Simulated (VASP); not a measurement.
CuSb: single point with r2SCAN

Crystal: CuSb.

```xyz
2
Lattice="0.0000 2.8711 2.8711 2.9001 -0.0290 2.9001 2.9001 2.9001 -0.0290" Properties=species:S:1:pos:R:3 pbc="T T T"
Cu    0.0000    0.0000    0.0000
Sb    1.4501    1.4356    1.4356
```

```yaml
Program: VASP 6.6.1
Task: single point
Functional: r2SCAN
Potentials_or_basis: VASP PAW PBE potentials, release 64 (Cu, Sb)
Cutoff: 660 eV
k_mesh: 10 × 10 × 10
Occupations: gaussian, width 0.05 eV
Spin: no spin polarisation
```

* Pressure: 0.1 GPa
* Largest force: 0.187 eV/Å
* Band gap on the k mesh: zero (bands 8 and 9 overlap by 4.08 eV)

Forces in eV/Å, atoms in the order of the input:
```
Cu  -0.187  0.000  0.000
Sb   0.187  0.000  0.000
```

Stress tensor (GPa, compression positive):
```
-0.02  0.00  0.00
 0.00  0.10  0.97
 0.00  0.97  0.10
```

Levels at points of the mesh, in eV from the Fermi level:
| k point | band 4 | band 5 | band 6 | band 7 | band 8 | band 9 | band 10 | band 11 | band 12 | band 13 |
| --- | --- | --- | --- | --- | --- | --- | --- | --- | --- | --- |
| (0.00, 0.00, 0.00) | -3.71 | -3.05 | -3.05 | 2.72 | 2.78 | 2.85 | 5.37 | 6.00 | 6.19 | 6.30 |
| (0.50, 0.00, 0.00) | -3.59 | -3.03 | -3.02 | -2.86 | 1.16 | 1.19 | 4.60 | 6.70 | 6.84 | 8.80 |
| (0.00, 0.50, 0.00) | -3.60 | -3.03 | -3.02 | -2.86 | 1.28 | 1.32 | 4.77 | 6.80 | 6.94 | 8.90 |
| (0.50, 0.50, 0.00) | -3.28 | -2.99 | -2.90 | -2.68 | -0.87 | -0.86 | 3.85 | 4.07 | 13.37 | 13.37 |
| (0.00, 0.50, 0.50) | -3.26 | -2.99 | -2.90 | -2.68 | -1.00 | -0.73 | 3.78 | 4.14 | 13.40 | 13.43 |

Wall time 22 min on 1 thread of Oxide Virtual Turin-like Processor, on a shared host, peak memory 0.32 GiB.

Caveat: the PAW data sets were made with another functional, which shifts forces and pressure a little; spin-orbit coupling is left out, which moves the levels of the heavy elements.
